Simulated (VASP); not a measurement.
Input of a VASP 6.6.1 run:

Contents of POSCAR:

```
Cs
1.0
   -3.1348857123      3.1348857123      3.1348857123
    3.1348857123     -3.1348857123      3.1348857123
    3.1348857123      3.1348857123     -3.1348857123
Cs
1
Direct
    0.0000000000      0.0000000000      0.0000000000
```

INCAR.step1

```
SYSTEM = Cs
PREC = Accurate
ENCUT = 520
ISMEAR = -1
SIGMA = 0.1
LREAL = .False.
LASPH = .True.
NELM = 80
NBANDS = 10
GGA = PE
ALGO = Normal
EDIFF = 1E-4
LWAVE = .True.
LCHARG = .False.
```

File INCAR.step2:

```
SYSTEM = Cs
PREC = Accurate
ENCUT = 520
EDIFF = 1E-7
ISMEAR = -1
SIGMA = 0.1
LREAL = .False.
LASPH = .True.
NELM = 80
ALGO = Normal
ISIF = 2
LWAVE = .False.
LCHARG = .False.
METAGGA = R2SCAN
LMIXTAU = .True.
NBANDS = 10
ISTART = 1
```

The input KPOINTS:

```
regular mesh
0
Gamma
  8 8 8
  0 0 0
```

Potentials or basis: VASP PAW PBE potentials, release 64 (Cs_sv).

The run is started by

```sh
$ cat potpaw_PBE.64/Cs_sv/POTCAR > POTCAR
$ cp INCAR.step1 INCAR
$ mpirun -np 1 vasp_std > vasp.out
$ cp INCAR.step2 INCAR
$ mpirun -np 1 vasp_std > vasp.out
```

(1) What does it give for the band gap on the k mesh?

(2) Estimate the pressure.

Results:

(1) zero (an odd number of electrons rules out a gap without spin polarisation).

(2) 0.0 GPa.

Caveat: the PAW data sets were made with another functional, which shifts forces and pressure a little; spin-orbit coupling is left out, which moves the levels of the heavy elements.

Run time: the r2SCAN single point behind this took 2.5 min of wall time on one MPI rank of AMD EPYC 7R43 (Zen 3). The host was shared with other jobs.
